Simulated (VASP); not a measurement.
# ZrSeS (P3m1) in VASP: notebook

Runs on ZrSeS. Level: LDA. Tasks: single point.

All numbers are computed with VASP 6.6.1; they aren't measurements. Logs are shortened: lines on timing, memory, paths and dates and some standing lists are left out, and cuts for length are marked.

## (1) The cell of the first run

Symmetry: P3m1, No. 156, trigonal system. Conventional cell: a = 3.750 Å, b = 3.750 Å, c = 6.235 Å, α = 90.00°, β = 90.00°, γ = 120.00°. Within 3.4 Å of Zr (site symmetry 3m) lie 3 S at 2.57 Å and 3 Se at 2.70 Å. Se (site symmetry 3m) has 3 Zr at 2.70 Å and 6 S at 3.70 to 3.89 Å and 6 Se at 3.75 Å within 3.9 Å. Within 3.4 Å of S (site symmetry 3m) lie 3 Zr at 2.57 Å.

## (2) Single point, LDA

Input file INCAR:

```
SYSTEM = ZrSeS
PREC     = Accurate       ! precision mode
ENCUT    = 500            ! plane-wave cutoff, eV
EDIFF    = 1E-6           ! SCF threshold, eV
ISMEAR   = 0              ! smearing method
SIGMA    = 0.01           ! smearing width, eV
LREAL    = .False.        ! projectors in reciprocal space
LASPH    = .True.         ! aspherical terms in the spheres
NELM     = 120            ! most SCF steps
ALGO     = Normal         ! electronic algorithm
ISIF     = 2              ! what is computed and relaxed
LWAVE    = .False.        ! write WAVECAR
LCHARG   = .False.        ! write CHGCAR
GGA      = CA             ! functional
NBANDS   = 19             ! bands
GGA_COMPAT= .False.
```

Input file KPOINTS:

```
regular mesh
0
Gamma
  5 5 3
  0 0 0
```

Input file POSCAR:

```
ZrSeS
1.0
    3.7500240000      0.0000000000      0.0000000000
   -1.8750120000      3.2476160488      0.0000000000
    0.0000000000      0.0000000000      6.2348210000
Zr Se S
1 1 1
Direct
    0.6666670000      0.3333330000      0.0125100000
    0.3333330000      0.6666670000      0.7533780000
    0.0000000000      0.0000000000      0.2341120000
```

Potentials or basis: VASP PAW LDA potentials, release 64 (Zr_sv, Se, S).

On the command line:

```
cat potpaw_LDA.64/Zr_sv/POTCAR potpaw_LDA.64/Se/POTCAR potpaw_LDA.64/S/POTCAR > POTCAR
mpirun -np 1 vasp_std > vasp.out
```

OUTCAR:

```text
SYSTEM = ZrSeS
   PREC = Accurate
   ENCUT = 500
   EDIFF = 1E-6
   ISMEAR = 0
   LREAL = .False.
   LASPH = .True.
   NELM = 120
   ISIF = 2
   GGA = CA

 ion  position               nearest neighbor table
   1  0.667  0.333  0.013-   3 2.57   3 2.57   3 2.57   2 2.70   2 2.70   2 2.70
   2  0.333  0.667  0.753-   1 2.70   1 2.70   1 2.70
   3  0.000  0.000  0.234-   1 2.57   1 2.57   1 2.57

  LATTYP: Found a hexagonal cell.
 ALAT       =     3.7500240000
 C/A-ratio  =     1.6626082926

  Lattice vectors:

 A1 = (   3.7500240000,   0.0000000000,   0.0000000000)
 A2 = (  -1.8750120000,   3.2476160488,   0.0000000000)
 A3 = (   0.0000000000,   0.0000000000,   6.2348210000)

Analysis of symmetry for initial positions (statically):
=====================================================================
 Subroutine PRICEL returns:
 Original cell was already a primitive cell.

 Routine SETGRP: Setting up the symmetry group for a
 hexagonal supercell.

 Subroutine GETGRP returns: Found  6 space group operations
 (whereof  6 operations were pure point group operations)
 out of a pool of 24 trial point group operations.

The static configuration has the point symmetry C_3v.

Analysis of symmetry for dynamics (positions and initial velocities):
=====================================================================
 Subroutine PRICEL returns:
 Original cell was already a primitive cell.

 Routine SETGRP: Setting up the symmetry group for a
 hexagonal supercell.

 Subroutine GETGRP returns: Found  6 space group operations
 (whereof  6 operations were pure point group operations)
 out of a pool of 24 trial point group operations.

The dynamic configuration has the point symmetry C_3v.

 Subroutine INISYM returns: Found  6 space group operations
 (whereof  6 operations are pure point group operations),
 and found     1 'primitive' translations

----------------------------------------------------------------------------------------

                                     Primitive cell

  volume of cell :      75.9316

  direct lattice vectors                    reciprocal lattice vectors
     3.750024000  0.000000000  0.000000000     0.266664960  0.153959086  0.000000000
    -1.875012000  3.247616049  0.000000000     0.000000000  0.307918173  0.000000000
     0.000000000  0.000000000  6.234821000     0.000000000  0.000000000  0.160389528

  length of vectors
     3.750024000  3.750024000  6.234821000     0.307918173  0.307918173  0.160389528

  position of ions in fractional coordinates (direct lattice)
     0.666667000  0.333333000  0.012510000
     0.333333000  0.666667000  0.753378000
     0.000000000  0.000000000  0.234112000

  ion indices of the primitive-cell ions
   primitive index   ion index
                 1           1
                 2           2
                 3           3

----------------------------------------------------------------------------------------

 KPOINTS: regular mesh

Automatic generation of k-mesh.
 Grid dimensions read from file:
 generate k-points for:    5    5    3

 Generating k-lattice:

  Cartesian coordinates                     Fractional coordinates (reciprocal lattice)
     0.053332992  0.030791817  0.000000000     0.200000000 -0.000000000  0.000000000
     0.000000000  0.061583635  0.000000000     0.000000000  0.200000000  0.000000000
     0.000000000  0.000000000  0.053463176     0.000000000  0.000000000  0.333333333

  Length of vectors
     0.061583635  0.061583635  0.053463176

  Shift w.r.t. Gamma in fractional coordinates (k-lattice)
     0.000000000  0.000000000  0.000000000

 Subroutine IBZKPT returns following result:
 ===========================================

 Found     12 irreducible k-points:

 Following reciprocal coordinates:
            Coordinates               Weight
  0.000000  0.000000  0.000000      1.000000
  0.200000  0.000000  0.000000      6.000000
  0.400000 -0.000000  0.000000      6.000000
  0.200000  0.200000  0.000000      6.000000
  0.400000  0.200000  0.000000      6.000000
  0.000000  0.000000  0.333333      2.000000
  0.200000  0.000000  0.333333      6.000000
  0.000000  0.200000  0.333333      6.000000
  0.400000 -0.000000  0.333333      6.000000
  0.000000  0.400000  0.333333      6.000000
  0.200000  0.200000  0.333333     12.000000
  0.400000  0.200000  0.333333     12.000000
   k-points           NKPTS =     12   k-points in BZ     NKDIM =     12   number of bands    NBANDS=     19
   number of dos      NEDOS =    301   number of ions     NIONS =      3
   total plane-waves  NPLWV =  37632
   dimension x,y,z NGX =    28 NGY =   28 NGZ =   48
   dimension x,y,z NGXF=    56 NGYF=   56 NGZF=   96
   ions per type =               1   1   1
   NGX,Y,Z   is equivalent  to a cutoff of  12.41, 12.41, 12.80 a.u.
   NGXF,Y,Z  is equivalent  to a cutoff of  24.83, 24.83, 25.60 a.u.
 SYSTEM =  ZrSeS
   PREC   = accura    normal or accurate (medium, high low for compatibility)
   ISTART =      0    job   : 0-new  1-cont  2-samecut
   ICHARG =      2    charge: 1-file 2-atom 10-const
   ISPIN  =      1    spin polarized calculation?
   LNONCOLLINEAR =      F non collinear calculations
   LSORBIT =      F    spin-orbit coupling
   LASPH  =      T    aspherical Exc in radial PAW
   ENCUT  =  500.0 eV  36.75 Ry    6.06 a.u.   6.84  6.84 11.37*2*pi/ulx,y,z
   NELM   =    120;   NELMIN=  2; NELMDL= -5     # of ELM steps
   EDIFF  = 0.1E-05   stopping-criterion for ELM
   LREAL  =      F    real-space projection
   EDIFFG = 0.1E-04   stopping-criterion for IOM
   NSW    =      0    number of steps for IOM
   IBRION =     -1    ionic relax: 0-MD 1-quasi-New 2-CG
   NFREE  =      0    steps in history (QN), initial steepest desc. (CG)
   ISIF   =      2    stress and relaxation
   ISYM   =      2    0-nonsym 1-usesym 2-fastsym
   POTIM  = 0.5000    time-step for ionic-motion
   TEBEG  =    0.0;   TEEND  =   0.0 temperature during run
   PSTRESS=    0.0 pullay stress
   NELECT =      24.0000    total number of electrons
   NUPDOWN=      -1.0000    fix difference up-down
   EMIN   =  10.00;   EMAX   =-10.00  energy-range for DOS
   EFERMI =   0.00;   METHOD = LEGACY
   ISMEAR =     0;   SIGMA  =   0.01  broadening in eV -4-tet -1-fermi 0-gaus
   EFERMI_NEDOS =   21; number of points for ismear=-14 and -15
   IALGO  =     38    algorithm
   IMIX   =      4    mixing-type and parameters
     AMIX     =   0.40;   BMIX     =  1.00
     AMIX_MAG =   1.60;   BMIX_MAG =  1.00
  volume/ion in A,a.u.               =      25.31       170.80
  Fermi-wavevector in a.u.,A,eV,Ry     =   1.115161  2.107349 16.919996  1.243585
  Thomas-Fermi vector in A             =   2.251763
   LORBIT       =      0    0 simple, 1 ext, 2 COOP (PROOUT), +10 PAW based schemes
   GGA     = CA    functional components
   LHFCALC =     F    Hartree Fock is set to
   AEXX    =    0.0000 exact exchange contribution
   IVDW    =     0    specifies the selected vdW correction
   LEPSILON=     F    determine dielectric tensor
   LRPA    =     F    only Hartree local field effects (RPA)
 non-spin polarized calculation
 Gauss-broadening in eV      SIGMA  =   0.01
  energy-cutoff  :      500.00
  volume of cell :       75.93
 maximum number of plane-waves:      1943
 NGX is ok and might be reduce to    28
   NGX = 13   NGY = 13   NGZ = 23

 number of electron      24.0000001 magnetization

 Free energy of the ion-electron system (eV)
  ---------------------------------------------------
  ext. energy  EPLUGINS =         0.00000000
  ---------------------------------------------------
  free energy    TOTEN  =       -22.39970384 eV

  energy without entropy =      -22.39970384  energy(sigma->0) =      -22.39970384

 E-fermi :   4.0676     XC(G=0):  -9.6111

 val. band max:        3.9266104279   @ k =   0.0000   0.0000   0.0000
 cond. band min:       4.5599495760   @ k =   0.0000   0.4000   0.3333
 fundamental gap:      0.6333391481
 Fermi energy:         4.0675561722

 k-point     1 :       0.0000    0.0000    0.0000
  band No.  band energies     occupation
      1     -45.1207      2.00000
      2     -23.3265      2.00000
      3     -23.1997      2.00000
      4     -23.1997      2.00000
      5      -8.9682      2.00000
      6      -7.7057      2.00000
[... 11 lines left out ...]
     18       8.6444      0.00000
     19       9.3168      0.00000

 k-point     2 :       0.2000    0.0000    0.0000
  band No.  band energies     occupation
      1     -45.1157      2.00000
      2     -23.3104      2.00000
      3     -23.2742      2.00000
      4     -23.2158      2.00000
      5      -8.6167      2.00000
      6      -7.7540      2.00000
[... 11 lines left out ...]
     18      10.2248      0.00000
     19      11.1852      0.00000

 k-point     3 :       0.4000   -0.0000    0.0000
  band No.  band energies     occupation
      1     -45.1075      2.00000
      2     -23.3936      2.00000
      3     -23.2825      2.00000
      4     -23.2418      2.00000
      5      -8.0593      2.00000
      6      -7.7346      2.00000
[... 11 lines left out ...]
     18      10.4496      0.00000
     19      11.0079      0.00000

 k-point     4 :       0.2000    0.2000    0.0000
  band No.  band energies     occupation
      1     -45.1090      2.00000
      2     -23.3510      2.00000
      3     -23.2891      2.00000
      4     -23.2562      2.00000
      5      -8.1118      2.00000
      6      -7.8055      2.00000
[... 11 lines left out ...]
     18      11.3341      0.00000
     19      12.0583      0.00000

 k-point     5 :       0.4000    0.2000    0.0000
  band No.  band energies     occupation
      1     -45.1050      2.00000
      2     -23.3868      2.00000
      3     -23.2934      2.00000
      4     -23.2746      2.00000
      5      -7.8846      2.00000
      6      -7.7066      2.00000
[... 11 lines left out ...]
     18      10.9604      0.00000
     19      11.7625      0.00000

 k-point     6 :       0.0000    0.0000    0.3333
  band No.  band energies     occupation
      1     -45.1207      2.00000
      2     -23.3267      2.00000
      3     -23.1997      2.00000
      4     -23.1997      2.00000
      5      -8.8369      2.00000
      6      -7.9048      2.00000
[... 11 lines left out ...]
     18       9.3921      0.00000
     19      10.0471      0.00000

 k-point     7 :       0.2000    0.0000    0.3333
  band No.  band energies     occupation
      1     -45.1157      2.00000
      2     -23.3106      2.00000
      3     -23.2742      2.00000
      4     -23.2158      2.00000
      5      -8.4882      2.00000
      6      -7.9201      2.00000
[... 11 lines left out ...]
     18      10.7748      0.00000
     19      11.4554      0.00000

 k-point     8 :       0.0000    0.2000    0.3333
  band No.  band energies     occupation
      1     -45.1157      2.00000
      2     -23.3105      2.00000
      3     -23.2742      2.00000
      4     -23.2158      2.00000
      5      -8.5090      2.00000
      6      -7.8922      2.00000
[... 11 lines left out ...]
     18      10.6876      0.00000
     19      11.2524      0.00000

 k-point     9 :       0.4000   -0.0000    0.3333
  band No.  band energies     occupation
      1     -45.1075      2.00000
      2     -23.3935      2.00000
      3     -23.2826      2.00000
      4     -23.2418      2.00000
      5      -8.0396      2.00000
      6      -7.7544      2.00000
[... 11 lines left out ...]
     18       9.6798      0.00000
     19      10.9884      0.00000

 k-point    10 :       0.0000    0.4000    0.3333
  band No.  band energies     occupation
      1     -45.1075      2.00000
      2     -23.3935      2.00000
      3     -23.2826      2.00000
      4     -23.2418      2.00000
      5      -8.1126      2.00000
      6      -7.6662      2.00000
[... 11 lines left out ...]
     18       9.6844      0.00000
     19      10.3206      0.00000

 k-point    11 :       0.2000    0.2000    0.3333
  band No.  band energies     occupation
      1     -45.1090      2.00000
      2     -23.3510      2.00000
      3     -23.2892      2.00000
      4     -23.2562      2.00000
      5      -8.0390      2.00000
      6      -7.8813      2.00000
[... 11 lines left out ...]
     18      11.2744      0.00000
     19      11.9326      0.00000

 k-point    12 :       0.4000    0.2000    0.3333
  band No.  band energies     occupation
      1     -45.1050      2.00000
      2     -23.3867      2.00000
      3     -23.2934      2.00000
      4     -23.2747      2.00000
      5      -7.9187      2.00000
      6      -7.6699      2.00000
[... 11 lines left out ...]
     18      10.6170      0.00000
     19      11.4658      0.00000

------------------------ aborting loop because EDIFF is reached ----------------------------------------

  FORCE on cell =-STRESS in cart. coord.  units (eV):
  Direction    XX          YY          ZZ          XY          YZ          ZX
  --------------------------------------------------------------------------------------
  -------------------------------------------------------------------------------------
  Total       -2.1083393     -2.1083393     -1.5944108      0.0000000      0.0000000      0.0000000
  in kB      -44.4865131    -44.4865131    -33.6424871      0.0000000      0.0000000      0.0000000
  external PRESSURE =     -40.8718378 kB  Pullay stress =       0.0000000 kB

 VOLUME and BASIS-vectors are now :
 -----------------------------------------------------------------------------
  energy-cutoff  :      500.00
  volume of cell :       75.93
      direct lattice vectors                 reciprocal lattice vectors
     3.750024000  0.000000000  0.000000000     0.266664960  0.153959086  0.000000000
    -1.875012000  3.247616049  0.000000000     0.000000000  0.307918173  0.000000000
     0.000000000  0.000000000  6.234821000     0.000000000  0.000000000  0.160389528

 POSITION                                       TOTAL-FORCE (eV/Angst)
 -----------------------------------------------------------------------------------
      1.87501      1.08254      0.07800        -0.000000     -0.000000      0.069367
     -0.00000      2.16508      4.69718         0.000000      0.000000      0.252775
      0.00000      0.00000      1.45965         0.000000     -0.000000     -0.322142
 -----------------------------------------------------------------------------------
    total drift:                               -0.002542      0.001468      0.000262

  FREE ENERGIE OF THE ION-ELECTRON SYSTEM (eV)
  ---------------------------------------------------
  free  energy   TOTEN  =       -22.3997038407 eV

  energy  without entropy=      -22.3997038407  energy(sigma->0) =      -22.39970384
```

It took 14 s on 1 thread of Intel Xeon Platinum 8175M at 2.50GHz (Skylake/Cascade Lake), shared host; peak memory 0.17 GiB.

Results:

- Free energy: -22.3997 eV
- Pressure: -4.1 GPa
- Largest force: 0.322 eV/Å
- Band gap on the k mesh: 0.63 eV (least direct gap 1.14 eV)

Forces on the atoms (eV/Å):
```
Zr   0.000  0.000  0.069
Se   0.000  0.000  0.253
S    0.000  0.000 -0.322
```

Caveat: the cell stands under tension; an odd mesh through Γ misses points on the zone boundary, where band edges can lie.

## (3) Single point, LDA

Input file INCAR:

```
SYSTEM = ZrSeS
  PREC = Accurate
  ENCUT = 500
  EDIFF = 1E-6
  ISMEAR = 0
  SIGMA = 0.01
  LREAL = .False.
  LASPH = .True.
  NELM = 120
  ALGO = Normal
  ISIF = 2
  LWAVE = .False.
  LCHARG = .True.
  LELF = .True.
  LVHAR = .True.
  NBANDS = 19
  GGA_COMPAT = .False.
```

KPOINTS is that of step 2.

POSCAR is that of step 2.

Potentials or basis: VASP PAW LDA potentials, release 64 (Zr_sv, Se, S).

On the command line:

```
cat potpaw_LDA.64/Zr_sv/POTCAR potpaw_LDA.64/Se/POTCAR potpaw_LDA.64/S/POTCAR > POTCAR
mpirun -np 1 vasp_std > vasp.out
```

It took 16 s on 1 thread of Intel Xeon Platinum 8175M at 2.50GHz (Skylake/Cascade Lake), shared host; peak memory 0.17 GiB.

Results (log left out):

```yaml
Free_energy: -22.3997 eV
Pressure: -4.1 GPa
Largest_force: 0.322 eV/Å
Band_gap_on_the_k_mesh: 0.63 eV (least direct gap 1.14 eV)
```

Forces in eV/Å, atoms in the order of the input:
```
Zr   0.000  0.000  0.069
Se   0.000  0.000  0.253
S    0.000  0.000 -0.322
```

Stress tensor (GPa, compression positive):
```
-4.45  0.00  0.00
 0.00 -4.45  0.00
 0.00  0.00 -3.36
```

Levels at points of the mesh, in eV from the valence-band top:
| k point | band 10 | band 11 | band 12 | band 13 | band 14 | band 15 |
| --- | --- | --- | --- | --- | --- | --- |
| (0.00, 0.00, 0.00) | -0.22 | 0.00 | 0.00 | 1.14 | 1.14 | 1.83 |

Caveat: the cell stands under tension; an odd mesh through Γ misses points on the zone boundary, where band edges can lie.
